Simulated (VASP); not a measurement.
# Ir in VASP: single point with PBE

Aim: the single point of Ir with PBE.

Program: VASP 6.6.1. These are calculated values, not measurements. Logs are shortened: lines on timing, memory, paths and dates and some standing lists are left out, and cuts for length are marked.

### Step 1. The cell of the first run

The cell holds a slab with vacuum, 4 atoms: a = 2.720 Å, b = 2.720 Å, c = 27.554 Å, α = 90.00°, β = 90.00°, γ = 120.00°.

### Step 2. Single point, PBE

The input, INCAR:

```
SYSTEM = Ir
PREC = Accurate ; ENCUT = 400
EDIFF = 1E-6 ; ISMEAR = 1
SIGMA = 0.1 ; LREAL = .FALSE.
LASPH = .TRUE. ; NELM = 120
ALGO = Normal ; ISIF = 2
LWAVE = .FALSE. ; LCHARG = .TRUE.
LDIPOL = .TRUE. ; IDIPOL = 3
DIPOL = 0.5 0.5 0.650 ; GGA = PE
LELF = .TRUE. ; LVHAR = .TRUE.
LVACPOTAV = .TRUE. ; NBANDS = 26
GGA_COMPAT = .FALSE. ; NELMDL = -8
```

The input, KPOINTS:

```
Automatic mesh
0
G
  15 15 1
  0 0 0
```

The input, POSCAR:

```
Ir
1.0
    2.7197522554      0.0000000000      0.0000000000
   -1.3598761277      2.3553745452      0.0000000000
    0.0000000000      0.0000000000     27.5536406592
Ir
4
Direct
    0.3333333333      0.6666666667      0.5281735786
    0.0000000000      1.0000000000      0.6105542164
    0.6666666667      0.3333333333      0.6913092594
    0.3333333333      0.6666666667      0.7709973552
```

Potentials or basis: VASP PAW PBE potentials, release 64 (Ir).

Command:

```sh
> cat potpaw_PBE.64/Ir/POTCAR > POTCAR
> mpirun -np 1 vasp_std > vasp.out
```

OUTCAR:

```text
SYSTEM = Ir
   PREC = Accurate
   ENCUT = 400
   EDIFF = 1E-6
   ISMEAR = 1
   LREAL = .FALSE.
   LASPH = .TRUE.
   NELM = 120
   ISIF = 2
   GGA = PE
   NELMDL = -8

 ion  position               nearest neighbor table
   1  0.333  0.667  0.528-   2 2.76   2 2.76   2 2.76
   2  0.000  0.000  0.611-   3 2.72   3 2.72   3 2.72   1 2.76   1 2.76   1 2.76
   3  0.667  0.333  0.691-   4 2.70   4 2.70   4 2.70   2 2.72   2 2.72   2 2.72
   4  0.333  0.667  0.771-   3 2.70   3 2.70   3 2.70

  LATTYP: Found a hexagonal cell.
 ALAT       =     2.7197522554
 C/A-ratio  =    10.1309377001

  Lattice vectors:

 A1 = (   2.7197522554,   0.0000000000,   0.0000000000)
 A2 = (  -1.3598761277,   2.3553745452,   0.0000000000)
 A3 = (   0.0000000000,   0.0000000000,  27.5536406592)

Analysis of symmetry for initial positions (statically):
=====================================================================
 Subroutine PRICEL returns:
 Original cell was already a primitive cell.

 Routine SETGRP: Setting up the symmetry group for a
 hexagonal supercell.

 Subroutine GETGRP returns: Found  6 space group operations
 (whereof  6 operations were pure point group operations)
 out of a pool of 24 trial point group operations.

The static configuration has the point symmetry C_3v.

Analysis of symmetry for dynamics (positions and initial velocities):
=====================================================================
 Subroutine PRICEL returns:
 Original cell was already a primitive cell.

 Routine SETGRP: Setting up the symmetry group for a
 hexagonal supercell.

 Subroutine GETGRP returns: Found  6 space group operations
 (whereof  6 operations were pure point group operations)
 out of a pool of 24 trial point group operations.

The dynamic configuration has the point symmetry C_3v.

 Subroutine INISYM returns: Found  6 space group operations
 (whereof  6 operations are pure point group operations),
 and found     1 'primitive' translations

----------------------------------------------------------------------------------------

                                     Primitive cell

  volume of cell :     176.5096

  direct lattice vectors                    reciprocal lattice vectors
     2.719752255  0.000000000  0.000000000     0.367680548  0.212280463  0.000000000
    -1.359876128  2.355374545  0.000000000     0.000000000  0.424560927  0.000000000
     0.000000000  0.000000000 27.553640659     0.000000000  0.000000000  0.036292845

  length of vectors
     2.719752255  2.719752255 27.553640659     0.424560927  0.424560927  0.036292845

  position of ions in fractional coordinates (direct lattice)
     0.333333333  0.666666667  0.528173579
     0.000000000  0.000000000  0.610554216
     0.666666667  0.333333333  0.691309259
     0.333333333  0.666666667  0.770997355

  ion indices of the primitive-cell ions
   primitive index   ion index
                 1           1
                 2           2
                 3           3
                 4           4

----------------------------------------------------------------------------------------

 KPOINTS: Automatic mesh

Automatic generation of k-mesh.
 Grid dimensions read from file:
 generate k-points for:   15   15    1

 Generating k-lattice:

  Cartesian coordinates                     Fractional coordinates (reciprocal lattice)
     0.024512037  0.014152031  0.000000000     0.066666667  0.000000000  0.000000000
     0.000000000  0.028304062  0.000000000     0.000000000  0.066666667  0.000000000
     0.000000000  0.000000000  0.036292845     0.000000000  0.000000000  1.000000000

  Length of vectors
     0.028304062  0.028304062  0.036292845

  Shift w.r.t. Gamma in fractional coordinates (k-lattice)
     0.000000000  0.000000000  0.000000000

 Subroutine IBZKPT returns following result:
 ===========================================

 Found     27 irreducible k-points:

 Following reciprocal coordinates:
            Coordinates               Weight
  0.000000  0.000000  0.000000      1.000000
  0.066667  0.000000  0.000000      6.000000
  0.133333 -0.000000  0.000000      6.000000
  0.200000  0.000000  0.000000      6.000000
  0.266667 -0.000000  0.000000      6.000000
  0.333333 -0.000000  0.000000      6.000000
[... 16 lines left out ...]
  0.333333  0.200000  0.000000     12.000000
  0.400000  0.200000  0.000000      6.000000
 [... further k-points ...]
   k-points           NKPTS =     27   k-points in BZ     NKDIM =     27   number of bands    NBANDS=     26
   number of dos      NEDOS =    301   number of ions     NIONS =      4
   total plane-waves  NPLWV =  58320
   dimension x,y,z NGX =    18 NGY =   18 NGZ =  180
   dimension x,y,z NGXF=    36 NGYF=   36 NGZF=  360
   ions per type =               4
   NGX,Y,Z   is equivalent  to a cutoff of  11.00, 11.00, 10.86 a.u.
   NGXF,Y,Z  is equivalent  to a cutoff of  22.01, 22.01, 21.72 a.u.
 SYSTEM =  Ir
   PREC   = accura    normal or accurate (medium, high low for compatibility)
   ISTART =      0    job   : 0-new  1-cont  2-samecut
   ICHARG =      2    charge: 1-file 2-atom 10-const
   ISPIN  =      1    spin polarized calculation?
   LNONCOLLINEAR =      F non collinear calculations
   LSORBIT =      F    spin-orbit coupling
   LASPH  =      T    aspherical Exc in radial PAW
   ENCUT  =  400.0 eV  29.40 Ry    5.42 a.u.   4.44  4.44 44.93*2*pi/ulx,y,z
   NELM   =    120;   NELMIN=  2; NELMDL= -8     # of ELM steps
   EDIFF  = 0.1E-05   stopping-criterion for ELM
   LREAL  =      F    real-space projection
   EDIFFG = 0.1E-04   stopping-criterion for IOM
   NSW    =      0    number of steps for IOM
   IBRION =     -1    ionic relax: 0-MD 1-quasi-New 2-CG
   NFREE  =      0    steps in history (QN), initial steepest desc. (CG)
   ISIF   =      2    stress and relaxation
   ISYM   =      2    0-nonsym 1-usesym 2-fastsym
   POTIM  = 0.5000    time-step for ionic-motion
   TEBEG  =    0.0;   TEEND  =   0.0 temperature during run
   PSTRESS=    0.0 pullay stress
   NELECT =      36.0000    total number of electrons
   NUPDOWN=      -1.0000    fix difference up-down
   EMIN   =  10.00;   EMAX   =-10.00  energy-range for DOS
   EFERMI =   0.00;   METHOD = LEGACY
   ISMEAR =     1;   SIGMA  =   0.10  broadening in eV -4-tet -1-fermi 0-gaus
   EFERMI_NEDOS =   21; number of points for ismear=-14 and -15
   IALGO  =     38    algorithm
   IMIX   =      4    mixing-type and parameters
     AMIX     =   0.40;   BMIX     =  1.00
     AMIX_MAG =   1.60;   BMIX_MAG =  1.00
  volume/ion in A,a.u.               =      44.13       297.79
  Fermi-wavevector in a.u.,A,eV,Ry     =   0.963651  1.821035 12.634674  0.928622
  Thomas-Fermi vector in A             =   2.093214
   LORBIT       =      0    0 simple, 1 ext, 2 COOP (PROOUT), +10 PAW based schemes
   GGA     = PE    functional components
   LHFCALC =     F    Hartree Fock is set to
   AEXX    =    0.0000 exact exchange contribution
   IVDW    =     0    specifies the selected vdW correction
   LEPSILON=     F    determine dielectric tensor
   LRPA    =     F    only Hartree local field effects (RPA)
 non-spin polarized calculation
 Methfessel and Paxton  Order N= 1 SIGMA  =   0.10
  energy-cutoff  :      400.00
  volume of cell :      176.51
 maximum number of plane-waves:      3287
 NGX is ok and might be reduce to    18

 dipolmoment           0.000000      0.000000      0.419614 electrons x Angstroem

 number of electron      35.9999996 magnetization

 dipolmoment           0.000000      0.000000     -0.001528 electrons x Angstroem

 Free energy of the ion-electron system (eV)
  ---------------------------------------------------
  ext. energy  EPLUGINS =         0.00000000
  ---------------------------------------------------
  free energy    TOTEN  =       -33.59637529 eV

  energy without entropy =      -33.59646983  energy(sigma->0) =      -33.59640680

 E-fermi :  -0.4251     XC(G=0):  -5.2479

 val. band max:       -0.4313949684   @ k =   0.4667  -0.0000   0.0000
 cond. band min:      -0.3948652474   @ k =   0.2667   0.1333   0.0000
 fundamental gap:      0.0365297211
 Fermi energy:        -0.4250603476

 k-point     1 :       0.0000    0.0000    0.0000
  band No.  band energies     occupation
      1     -10.8569      2.00000
      2      -9.3869      2.00000
      3      -8.2289      2.00000
      4      -8.1128      2.00000
      5      -4.4464      2.00000
      6      -4.2977      2.00000
[... 18 lines left out ...]
     25       0.2815     -0.00000
     26       4.7940      0.00000

 k-point     2 :       0.0667    0.0000    0.0000
  band No.  band energies     occupation
      1     -10.6855      2.00000
      2      -9.2179      2.00000
      3      -8.0585      2.00000
      4      -7.9393      2.00000
      5      -4.5727      2.00000
      6      -4.4749      2.00000
[... 18 lines left out ...]
     25       1.2335     -0.00000
     26       4.9170      0.00000

 k-point     3 :       0.1333   -0.0000    0.0000
  band No.  band energies     occupation
      1     -10.1959      2.00000
      2      -8.7483      2.00000
      3      -7.5957      2.00000
      4      -7.4573      2.00000
      5      -4.9935      2.00000
      6      -4.7572      2.00000
[... 18 lines left out ...]
     25       2.4794      0.00000
     26       5.2496      0.00000

 k-point     4 :       0.2000    0.0000    0.0000
  band No.  band energies     occupation
      1      -9.4730      2.00000
      2      -8.1220      2.00000
      3      -7.0634      2.00000
      4      -6.8095      2.00000
      5      -5.5422      2.00000
      6      -5.0878      2.00000
[... 18 lines left out ...]
     25       3.7096      0.00000
     26       5.7777      0.00000

 k-point     5 :       0.2667   -0.0000    0.0000
  band No.  band energies     occupation
      1      -8.6973      2.00000
      2      -7.6462      2.00000
      3      -6.8716      2.00000
      4      -6.4129      2.00000
      5      -6.0777      2.00000
      6      -5.2650      2.00000
[... 18 lines left out ...]
     25       4.8459      0.00000
     26       6.4626      0.00000

 k-point     6 :       0.3333   -0.0000    0.0000
  band No.  band energies     occupation
      1      -8.1527      2.00000
      2      -7.5663      2.00000
      3      -6.9387      2.00000
      4      -6.6941      2.00000
      5      -6.3483      2.00000
      6      -5.5476      2.00000
[... 427 lines left out ...]
 k-point    21 :       0.2000    0.2000    0.0000
  band No.  band energies     occupation
      1      -7.5488      2.00000
      2      -6.9724      2.00000
      3      -6.4262      2.00000
      4      -5.9378      2.00000
      5      -5.8731      2.00000
      6      -5.3363      2.00000
[... 18 lines left out ...]
     25       6.5196      0.00000
     26       7.5576      0.00000

 k-point    22 :       0.2667    0.2000    0.0000
  band No.  band energies     occupation
      1      -7.1168      2.00000
      2      -6.9298      2.00000
      3      -6.4495      2.00000
      4      -6.1562      2.00000
      5      -5.6404      2.00000
      6      -5.3491      2.00000
[... 18 lines left out ...]
     25       7.5141      0.00000
     26       8.1810      0.00000

 k-point    23 :       0.3333    0.2000    0.0000
  band No.  band energies     occupation
      1      -7.0551      2.00000
      2      -6.9938      2.00000
      3      -6.4607      2.00000
      4      -6.1338      2.00000
      5      -5.6989      2.00000
      6      -5.4224      2.00000
[... 18 lines left out ...]
     25       6.5471      0.00000
     26       7.1540      0.00000

 k-point    24 :       0.4000    0.2000    0.0000
  band No.  band energies     occupation
      1      -7.1000      2.00000
      2      -6.9851      2.00000
      3      -6.5055      2.00000
      4      -6.0391      2.00000
      5      -5.7985      2.00000
      6      -5.4604      2.00000
[... 18 lines left out ...]
     25       6.5646      0.00000
     26       6.6195      0.00000

 [... further k-points ...]

------------------------ aborting loop because EDIFF is reached ----------------------------------------

  FORCE on cell =-STRESS in cart. coord.  units (eV):
  Direction    XX          YY          ZZ          XY          YZ          ZX
  --------------------------------------------------------------------------------------
  -------------------------------------------------------------------------------------
  Total       -2.3748791     -2.3748791     -1.6881340      0.0000000      0.0000000      0.0000000
  in kB      -21.5567740    -21.5567741    -15.3231904      0.0000000      0.0000000      0.0000000
  external PRESSURE =     -19.4789128 kB  Pullay stress =       0.0000000 kB

 VOLUME and BASIS-vectors are now :
 -----------------------------------------------------------------------------
  energy-cutoff  :      400.00
  volume of cell :      176.51
      direct lattice vectors                 reciprocal lattice vectors
     2.719752255  0.000000000  0.000000000     0.367680548  0.212280463  0.000000000
    -1.359876128  2.355374545  0.000000000     0.000000000  0.424560927  0.000000000
     0.000000000  0.000000000 27.553640659     0.000000000  0.000000000  0.036292845

 POSITION                                       TOTAL-FORCE (eV/Angst)
 -----------------------------------------------------------------------------------
     -0.00000      1.57025     14.55310        -0.000000      0.000000      0.624494
      0.00000      0.00000     16.82299         0.000000      0.000000     -0.451242
      1.35988      0.78512     19.04809        -0.000000      0.000000     -0.226195
     -0.00000      1.57025     21.24378         0.000000     -0.000000      0.052943
 -----------------------------------------------------------------------------------
    total drift:                               -0.000000     -0.000000     -0.000282

  FREE ENERGIE OF THE ION-ELECTRON SYSTEM (eV)
  ---------------------------------------------------
  free  energy   TOTEN  =       -33.5963752879 eV

  energy  without entropy=      -33.5964698313  energy(sigma->0) =      -33.59640680

 vacuum level on the upper side and lower side of the slab         5.049         5.095
```

It took 5.4 min on 1 thread of Intel Xeon (Emerald Rapids), shared host; peak memory 0.26 GiB.

What came out:

```
Free energy            : -33.5964 eV
Largest force          : 0.624 eV/Å
Band gap on the k mesh : zero (bands 18 and 19 overlap by 2.16 eV)
```

Forces in eV/Å, atoms in the order of the input:
```
Ir   0.000  0.000  0.624
Ir   0.000  0.000 -0.451
Ir   0.000  0.000 -0.226
Ir   0.000  0.000  0.053
```

Caveat: spin-orbit coupling is left out, which moves the levels of the heavy elements.

The gap in the log of VASP goes by the Fermi energy; the results here count the filled bands.